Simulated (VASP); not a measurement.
Write the native input for VASP 6.6.1 that does the following.

| Quantity | Value |
| --- | --- |
| Task | single point |
| Functional | PBE |
| Dispersion | D3(BJ) |
| Potentials or basis | VASP PAW PBE potentials, release 64 (Ga_d, As) |
| Cutoff | 400 eV |
| k mesh | 9 × 9 × 1 |
| Occupations | gaussian, width 0.05 eV |
| Spin | no spin polarisation |
| Dipole correction | yes |
| Further INCAR settings | ALGO = Normal; EDIFF = 1e-06; NBANDS = 26; NELMDL = -8 |

The structure of GaAs lies in POSCAR:

```
GaAs
1.0
    4.0241507464      0.0000000000      0.0000000000
   -2.0120753732      3.4850167751      0.0000000000
    0.0000000000      0.0000000000     18.6752064610
Ga As
2 2
Direct
    0.3333333333      0.6666666667      0.2724255414
    1.3333333333     -0.3333333333      0.5469929600
    0.6666666667      0.3333333333      0.2409611915
    1.0000000000      0.0000000000      0.5155286101
```

This cell differs from its parent crystal: layers slid over each other.

The input as run:

INCAR

```
PREC = Accurate ; ENCUT = 400
EDIFF = 1E-6 ; ISMEAR = 0
SIGMA = 0.05 ; LREAL = False
LASPH = True ; NELM = 120
ALGO = Normal ; ISIF = 2
LWAVE = False ; LCHARG = False
LDIPOL = True ; IDIPOL = 3
DIPOL = 0.5 0.5 0.394 ; GGA = PE
IVDW = 12 ; NBANDS = 26
GGA_COMPAT = False ; NELMDL = -8
```

KPOINTS

```
Automatic mesh
0
Gamma
  9 9 1
```

Potentials or basis: VASP PAW PBE potentials, release 64 (Ga_d, As).

Launch:

```bash
$ cat potpaw_PBE.64/Ga_d/POTCAR potpaw_PBE.64/As/POTCAR > POTCAR
$ mpirun -np 1 vasp_std > vasp.out
```

Results of the run:

The largest force is 0.080 eV/Å. The band gap on the k mesh is 0.48 eV (least direct gap 0.56 eV) and the dispersion energy per atom is -0.160 eV.

Caveat: the cell differs from its parent crystal (layers slid over each other); semilocal functionals underestimate gaps, and a narrow one can read as zero.

Run time: 95 s on 1 thread of Intel Xeon 8481C (shared host), peak memory 0.32 GiB.
